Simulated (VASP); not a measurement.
Input of a VASP 6.6.1 run:

INCAR

```
SYSTEM = KBr
PREC     = Accurate       ! precision mode
ENCUT    = 520            ! plane-wave cutoff, eV
EDIFF    = 1E-7           ! SCF threshold, eV
ISMEAR   = 0              ! smearing method
SIGMA    = 0.05           ! smearing width, eV
LREAL    = .False.        ! projectors in reciprocal space
LASPH    = .True.         ! aspherical terms in the spheres
NELM     = 80             ! most SCF steps
ALGO     = Normal         ! electronic algorithm
ISIF     = 2              ! what is computed and relaxed
LWAVE    = .False.        ! write WAVECAR
LCHARG   = .True.         ! write CHGCAR
GGA      = PE             ! functional
LELF     = .True.         ! ELF
LVHAR    = .True.       
NBANDS   = 15             ! bands
```

Contents of KPOINTS:

```
regular mesh
0
Gamma
  6 6 6
  0 0 0
```

Contents of POSCAR:

```
KBr
1.0
    0.0000000000      3.6217500000      3.2925000000
    3.6217500000      0.0000000000      3.2925000000
    3.6217500000      3.6217500000      0.0000000000
K Br
1 1
Direct
    0.0000000000      0.0000000000      0.0000000000
    0.5000000000      0.5000000000      0.5000000000
```

Potentials or basis: VASP PAW PBE potentials, release 64 (K_sv, Br).

Run with:

```sh
$ cat potpaw_PBE.64/K_sv/POTCAR potpaw_PBE.64/Br/POTCAR > POTCAR
$ mpirun -np 1 vasp_std > vasp.out
```

(1) What does it give for the band gap on the k mesh?

(2) Estimate the pressure.

Answers

(1) 3.99 eV.

(2) -1.1 GPa.

Caveat: the cell differs from its parent crystal (strain +0.1000 x Voigt [1, 1, 0, 0, 0, 0]).

Time and hardware: the PBE single point behind this (2 atoms in its input) took 18 s of wall time on one MPI rank of Intel Xeon 6975P-C (Granite Rapids). The host was shared with other jobs.
